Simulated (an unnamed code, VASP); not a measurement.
## LaPPt3: VASP beside the unnamed code

```
La P Pt
1.0
     5.81224    0.00000    0.00000
     0.00000    5.81224    0.00000
     0.00000    0.00000    5.54321
La P Pt
2 2 6
Direct
  0.00000 0.00000 0.00000
  0.50000 0.50000 0.00000
  0.00000 0.50000 0.72970
  0.50000 0.00000 0.27030
  0.00000 0.50000 0.14345
  0.50000 0.00000 0.85655
  0.25000 0.25000 0.50000
  0.25000 0.75000 0.50000
  0.75000 0.75000 0.50000
  0.75000 0.25000 0.50000
```

Alike in both runs: functional PBE; k mesh 4 × 4 × 4; occupations gaussian, width 0.1 eV; no spin polarisation.

The unnamed code relaxed the structure, and its values are those at the end. VASP's run is a single point on that final structure, the one shown.

|  | VASP | unnamed code |
| --- | --- | --- |
| version | VASP 6.6.1 | unnamed code |
| potentials or method | VASP PAW PBE potentials, release 64 (La, P, Pt) | scalar-relativistic, plane waves, PAW |
| plane-wave cutoff (eV) | 520 | 420 |
| valence electrons in the cell | 92 | 140 |

```csv
,VASP,unnamed code,unnamed code less VASP
gap on the k mesh at the Fermi level (eV),none,none,-
pressure (GPa),-0.2,0.0,+0.28
rms of the force components (eV/Å),0.012,0.011,-0.0013
```

A gap of «none» marks a metal or a gap that the smearing closes. VASP's potentials hold 92 valence electrons a cell and the unnamed code's 140, so a difference there can come from the potentials and not from the codes.

Spin-orbit coupling is off throughout.

How long it took:

- unnamed code: 42 s of wall time on 4 threads of an Arm Neoverse V1, started by `dft run input.yaml --threads 4 --pin off --max-ram 10240MiB --backend cpu --events-out ev --progress --plain --runs-dir out`.

Each time is that of a single run on a shared host, so it is rough. The unnamed code's time covers its whole relaxation, of 6 steps. The unnamed code was a development build. These times show the scale of the cost.
